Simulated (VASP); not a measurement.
# BaTiO3 (Amm2) in VASP: single point with LDA

Aim: the single point of BaTiO3 with LDA.

Program: VASP 6.6.1. These are calculated values, not measurements. Logs are shortened: lines on timing, memory, paths and dates and some standing lists are left out, and cuts for length are marked.

### Step 1. The cell of the first run

The structure is orthorhombic, space group Amm2 (No. 38). Conventional cell: a = 3.963 Å, b = 5.715 Å, c = 5.748 Å, α = 90.00°, β = 90.00°, γ = 90.00°. Ba (site symmetry mm2) has 12 O at 2.77 to 2.98 Å and 8 Ti at 3.42 to 3.57 Å within 3.7 Å. Ti (site symmetry mm2) has 6 O at 1.85 to 2.21 Å within 2.5 Å. O (site symmetry mm2) has 2 Ti at 1.99 Å within 2.6 Å. Within 2.5 Å of O (site symmetry m) lie 2 Ti at 1.85 to 2.21 Å.

### Step 2. Single point, LDA

The input, INCAR:

```
  PREC = Accurate
  ENCUT = 1340
  EDIFF = 1E-6
  ISMEAR = 0
  SIGMA = 0.01
  LREAL = False
  LASPH = True
  NELM = 120
  ALGO = Normal
  ISIF = 2
  LWAVE = False
  LCHARG = False
  NBANDS = 28
  GGA_COMPAT = False
```

The input, KPOINTS:

```
regular mesh
0
Gamma
  6 6 6
```

The input, POSCAR:

```
BaTiO3
1.0
    3.9634143856      0.0000000000      0.0000000000
    0.0000000000      2.8577462235      2.8742108777
    0.0000000000     -2.8577462235      2.8742108777
Ba Ti O
1 1 3
Direct
    0.0000000000      0.0084123025      0.0084123025
    0.5000000000      0.5239607255      0.5239607255
    0.0000000000      0.4903884368      0.4903884368
    0.5000000000      0.4939726215      0.9801459137
    0.5000000000      0.9801459137      0.4939726215
```

Potentials or basis: VASP PAW LDA potentials, release 64 (Ba_sv, Ti_sv, O_h).

Command:

```bash
$ cat potpaw_LDA.64/Ba_sv/POTCAR potpaw_LDA.64/Ti_sv/POTCAR potpaw_LDA.64/O_h/POTCAR > POTCAR
$ mpirun -np 1 vasp_std > vasp.out
```

OUTCAR:

```text
PREC = Accurate
   ENCUT = 1340
   EDIFF = 1E-6
   ISMEAR = 0
   LREAL = False
   LASPH = True
   NELM = 120
   ISIF = 2

 ion  position               nearest neighbor table
   1  0.000  0.008  0.008-   3 2.77   4 2.79   5 2.79   4 2.79   5 2.79   3 2.86   3 2.86   5 2.88
                             4 2.88   5 2.88   4 2.88   3 2.98   2 3.42   2 3.42   2 3.48   2 3.48
   2  0.500  0.524  0.524-   4 1.85   5 1.85   3 1.99   3 1.99   5 2.21   4 2.21   1 3.42   1 3.42
                             1 3.48   1 3.48   1 3.48   1 3.48   1 3.57   1 3.57
   3  0.000  0.490  0.490-   2 1.99   2 1.99   1 2.77   1 2.86   1 2.86   1 2.98
   4  0.500  0.494  0.980-   2 1.85   2 2.21   1 2.79   1 2.79   1 2.88   1 2.88
   5  0.500  0.980  0.494-   2 1.85   2 2.21   1 2.79   1 2.79   1 2.88   1 2.88

  LATTYP: Found a base centered orthorhombic cell.
 ALAT       =     5.7154924470
 B/A-ratio  =     1.0057614123
 C/A-ratio  =     0.6934510757

  Lattice vectors:

 A1 = (   0.0000000000,   2.8577462235,  -2.8742108777)
 A2 = (   0.0000000000,   2.8577462235,   2.8742108777)
 A3 = (   3.9634143856,   0.0000000000,   0.0000000000)

Analysis of symmetry for initial positions (statically):
=====================================================================
 Subroutine PRICEL returns:
 Original cell was already a primitive cell.

 Routine SETGRP: Setting up the symmetry group for a
 base centered orthorhombic supercell.

 Subroutine GETGRP returns: Found  4 space group operations
 (whereof  4 operations were pure point group operations)
 out of a pool of  8 trial point group operations.

The static configuration has the point symmetry C_2v.

Analysis of symmetry for dynamics (positions and initial velocities):
=====================================================================
 Subroutine PRICEL returns:
 Original cell was already a primitive cell.

 Routine SETGRP: Setting up the symmetry group for a
 base centered orthorhombic supercell.

 Subroutine GETGRP returns: Found  4 space group operations
 (whereof  4 operations were pure point group operations)
 out of a pool of  8 trial point group operations.

The dynamic configuration has the point symmetry C_2v.

 Subroutine INISYM returns: Found  4 space group operations
 (whereof  4 operations are pure point group operations),
 and found     1 'primitive' translations

----------------------------------------------------------------------------------------

                                     Primitive cell

  volume of cell :      65.1091

  direct lattice vectors                    reciprocal lattice vectors
[... 98 lines left out ...]
   NFREE  =      0    steps in history (QN), initial steepest desc. (CG)
   ISIF   =      2    stress and relaxation
   ISYM   =      2    0-nonsym 1-usesym 2-fastsym
   POTIM  = 0.5000    time-step for ionic-motion
   TEBEG  =    0.0;   TEEND  =   0.0 temperature during run
   PSTRESS=    0.0 pullay stress
   NELECT =      40.0000    total number of electrons
   NUPDOWN=      -1.0000    fix difference up-down
   EMIN   =  10.00;   EMAX   =-10.00  energy-range for DOS
   EFERMI =   0.00;   METHOD = LEGACY
   ISMEAR =     0;   SIGMA  =   0.01  broadening in eV -4-tet -1-fermi 0-gaus
   EFERMI_NEDOS =   21; number of points for ismear=-14 and -15
   IALGO  =     38    algorithm
   IMIX   =      4    mixing-type and parameters
     AMIX     =   0.40;   BMIX     =  1.00
     AMIX_MAG =   1.60;   BMIX_MAG =  1.00
  volume/ion in A,a.u.               =      13.02        87.88
  Fermi-wavevector in a.u.,A,eV,Ry     =   1.391706  2.629943 26.352393  1.936846
  Thomas-Fermi vector in A             =   2.515519
   LORBIT       =      0    0 simple, 1 ext, 2 COOP (PROOUT), +10 PAW based schemes
   GGA     = CA    functional components
   LHFCALC =     F    Hartree Fock is set to
   AEXX    =    0.0000 exact exchange contribution
   IVDW    =     0    specifies the selected vdW correction
   LEPSILON=     F    determine dielectric tensor
   LRPA    =     F    only Hartree local field effects (RPA)
 non-spin polarized calculation
 Gauss-broadening in eV      SIGMA  =   0.01
  energy-cutoff  :     1340.00
  volume of cell :       65.11
 maximum number of plane-waves:      7279
 NGX is ok and might be reduce to    48

 number of electron      39.9999999 magnetization

 Free energy of the ion-electron system (eV)
  ---------------------------------------------------
  ext. energy  EPLUGINS =         0.00000000
  ---------------------------------------------------
  free energy    TOTEN  =       -44.14427210 eV

  energy without entropy =      -44.14427210  energy(sigma->0) =      -44.14427210

 E-fermi :   3.8568     XC(G=0): -11.6456

 val. band max:        3.7540279955   @ k =   0.5000   0.5000   0.5000
 cond. band min:       5.9150271175   @ k =   0.0000   0.0000   0.0000
 fundamental gap:      2.1609991220
 Fermi energy:         3.8568144996

 k-point     1 :       0.0000    0.0000    0.0000
  band No.  band energies     occupation
      1     -51.8665      2.00000
      2     -28.5469      2.00000
      3     -28.5393      2.00000
      4     -28.4765      2.00000
      5     -20.9795      2.00000
      6     -12.7768      2.00000
[... 733 lines left out ...]
     27      11.8021      0.00000
     28      12.1996      0.00000

 [... further k-points ...]

------------------------ aborting loop because EDIFF is reached ----------------------------------------

  FORCE on cell =-STRESS in cart. coord.  units (eV):
  Direction    XX          YY          ZZ          XY          YZ          ZX
  --------------------------------------------------------------------------------------
  -------------------------------------------------------------------------------------
  Total       -2.4431505     -2.3409716     -2.3393249      0.0000000      0.0000000      0.0000000
  in kB      -60.1200095    -57.6056352    -57.5651132      0.0000000      0.0000000      0.0000000
  external PRESSURE =     -58.4302526 kB  Pullay stress =       0.0000000 kB

 VOLUME and BASIS-vectors are now :
 -----------------------------------------------------------------------------
  energy-cutoff  :     1340.00
  volume of cell :       65.11
      direct lattice vectors                 reciprocal lattice vectors
     3.963414386  0.000000000  0.000000000     0.252307708  0.000000000  0.000000000
     0.000000000  2.857746223  2.874210878     0.000000000  0.174963052  0.173960792
     0.000000000 -2.857746223  2.874210878     0.000000000 -0.174963052  0.173960792

 POSITION                                       TOTAL-FORCE (eV/Angst)
 -----------------------------------------------------------------------------------
      0.00000      0.00000      0.04836         0.000000      0.000000      0.020508
      1.98171      0.00000      3.01195         0.000000      0.000000      0.020377
      0.00000      0.00000      2.81896         0.000000      0.000000     -0.003464
      1.98171     -1.38936      4.23693         0.000000      0.016596     -0.018711
      1.98171      1.38936      4.23693         0.000000     -0.016596     -0.018711
 -----------------------------------------------------------------------------------
    total drift:                                0.000000     -0.000000      0.000342

  FREE ENERGIE OF THE ION-ELECTRON SYSTEM (eV)
  ---------------------------------------------------
  free  energy   TOTEN  =       -44.1442721034 eV

  energy  without entropy=      -44.1442721034  energy(sigma->0) =      -44.14427210
```

OSZICAR:

```text
N       E                     dE             d eps       ncg     rms          rms(c)
DAV:   1     0.666010500746E+03    0.66601E+03   -0.35884E+04  2912   0.312E+03
DAV:   2     0.712218072770E+02   -0.59479E+03   -0.56931E+03  3004   0.649E+02
DAV:   3    -0.461872020293E+02   -0.11741E+03   -0.11085E+03  4452   0.212E+02
DAV:   4    -0.540915963002E+02   -0.79044E+01   -0.78712E+01  3884   0.527E+01
DAV:   5    -0.544131570092E+02   -0.32156E+00   -0.32128E+00  4636   0.103E+01    0.235E+01
DAV:   6    -0.444652263749E+02    0.99479E+01   -0.54504E+01  4500   0.672E+01    0.105E+01
DAV:   7    -0.443837899797E+02    0.81436E-01   -0.12159E+01  4060   0.254E+01    0.731E+00
DAV:   8    -0.441779939697E+02    0.20580E+00   -0.77353E-01  3468   0.764E+00    0.387E+00
DAV:   9    -0.441709445250E+02    0.70494E-02   -0.39913E-01  4392   0.560E+00    0.155E+00
DAV:  10    -0.441502890560E+02    0.20655E-01   -0.16168E-01  3712   0.398E+00    0.697E-01
DAV:  11    -0.441448130980E+02    0.54760E-02   -0.15875E-02  4152   0.891E-01    0.271E-01
DAV:  12    -0.441443512388E+02    0.46186E-03   -0.38031E-03  3816   0.410E-01    0.662E-02
DAV:  13    -0.441442759407E+02    0.75298E-04   -0.32702E-04  3560   0.170E-01    0.219E-02
DAV:  14    -0.441442801089E+02   -0.41682E-05   -0.77751E-05  4076   0.552E-02    0.239E-02
DAV:  15    -0.441442720721E+02    0.80368E-05   -0.39641E-05  4288   0.592E-02    0.601E-03
DAV:  16    -0.441442721034E+02   -0.31371E-07   -0.32573E-06  2844   0.169E-02
   1 F= -.44144272E+02 E0= -.44144272E+02  d E =-.341566E-50
```

Run time: 4.7 min. Hardware: 1 thread of Intel Xeon Platinum 8259CL at 2.50GHz (Skylake/Cascade Lake), shared host; peak memory 0.55 GiB.

What came out:

```
Free energy            : -44.1443 eV
Pressure               : -5.8 GPa
Largest force          : 0.025 eV/Å
Band gap on the k mesh : 2.16 eV (least direct gap 2.61 eV)
```

Forces on the atoms (eV/Å):
```
Ba   0.000  0.000  0.021
Ti   0.000  0.000  0.020
O    0.000  0.000 -0.003
O    0.000  0.017 -0.019
O    0.000 -0.017 -0.019
```

Caveat: the cell stands under tension; spin-orbit coupling is left out, which moves the levels of the heavy elements.
